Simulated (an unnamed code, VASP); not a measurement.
## SnGeH in VASP and in the unnamed code

INCAR

```
ALGO = Normal ; DIPOL = 0.5 0.5 0.311
EDIFF = 1E-6 ; ENCUT = 410
GGA = PE ; GGA_COMPAT = False
IDIPOL = 3 ; ISIF = 2
ISMEAR = 0 ; ISPIN = 2
IVDW = 12 ; LASPH = True
LCHARG = False ; LDIPOL = True
LORBIT = 11 ; LREAL = False
LWAVE = False ; MAGMOM = 0 0 1
NBANDS = 26 ; NELM = 200
NELMDL = -8 ; PREC = Accurate
SIGMA = 0.05
```

The input KPOINTS:

```
k-points
0
Gamma
  6 6 1
```

The input POSCAR:

```
SnGeH
1.0
    4.3384064002      0.0000000000      0.0000000000
   -2.1692032001      3.7571701546      0.0000000000
    0.0000000000      0.0000000000     18.1770937328
Ge Sn H
1 1 1
Direct
    0.3333333333      0.6666666667      0.2628084447
    0.6666666667      0.3333333333      0.2200571807
    0.3333333333      1.5555555556      0.4498570483
```

Input for the unnamed code:

```yaml
crystal:
  lattice:
    - [4.3384064002, 0.0, 0.0]
    - [-2.1692032001, 3.7571701546, 0.0]
    - [0.0, 0.0, 18.1770937328]
  atoms:
    - { symbol: Ge, position: [0.3333333333, 0.6666666667, 0.2628084447] }
    - { symbol: Sn, position: [0.6666666667, 0.3333333333, 0.2200571807] }
    - { symbol: H, position: [0.3333333333, 1.5555555556, 0.4498570483], spin: 1.0 }
basis:
  ecutwfc: 420
kpoints:
  mp_grid: { grid: [6, 6, 1] }
hamiltonian:
  xc: pbe
  pseudopotentials: { kind: paw, paw: { folder: soft_1 } }
  dispersion: d3bj
scf:
  occupations: { method: gaussian, width: 0.05 }
output:
  forces: true
  eigenvalues: true
  populations: true
magnetization:
  spin_polarized: true
efield:
  axis: 3
  dipole_correction: true
  ramp_width: 0.04
```

Alike in both runs: task single point; functional PBE; dispersion D3(BJ); k mesh 6 × 6 × 1; occupations gaussian, width 0.05 eV; collinear spin.

|  | VASP | unnamed code |
| --- | --- | --- |
| version | VASP 6.6.1 | unnamed code |
| potentials or method | VASP PAW PBE potentials, release 64 (Ge_d, Sn_d, H) | scalar-relativistic, plane waves, PAW |
| plane-wave cutoff (eV) | 410 | 420 |
| valence electrons in the cell | 29 | 29 |

|  | VASP | unnamed code | unnamed code less VASP |
| --- | --- | --- | --- |
| gap on the k mesh at the Fermi level (eV) | 0.07 | 0.07 | +0.002 |
| least direct gap on the mesh (eV) | 0.07 | 0.07 | +0.002 |
| rms of the force components (eV/Å) | 0.030 | 0.029 | -0.0007 |
| net moment per atom (μB) | 0.33 | 0.33 | 0.000 |
| size of the moment on the site where the two differ most (μB) | 0.38 | 0.90 | +0.528 |

Site moments also hang on the region over which each program counts them. Atom by atom the forces differ by 0.001 eV/Å (rms over components). The unnamed code's warnings: stability check not made.

Cost of the runs:

|  | VASP | unnamed code |
| --- | --- | --- |
| wall time | not given | 37 s |
| run on | 1 core | 1 thread |
| processor | AMD EPYC 9755 | Arm Neoverse V1 |
| launch command | `mpirun -np 1 vasp_std > vasp.out` | `dft run input.yaml --threads 1 --pin off --max-ram 3072MiB --backend cpu --events-out ev --progress --plain --runs-dir out` |

Each time is that of a single run on a host shared with other jobs, which can slow it. A run may also have computed things that aren't shown. The unnamed code was a development build. These times show the scale of the cost.
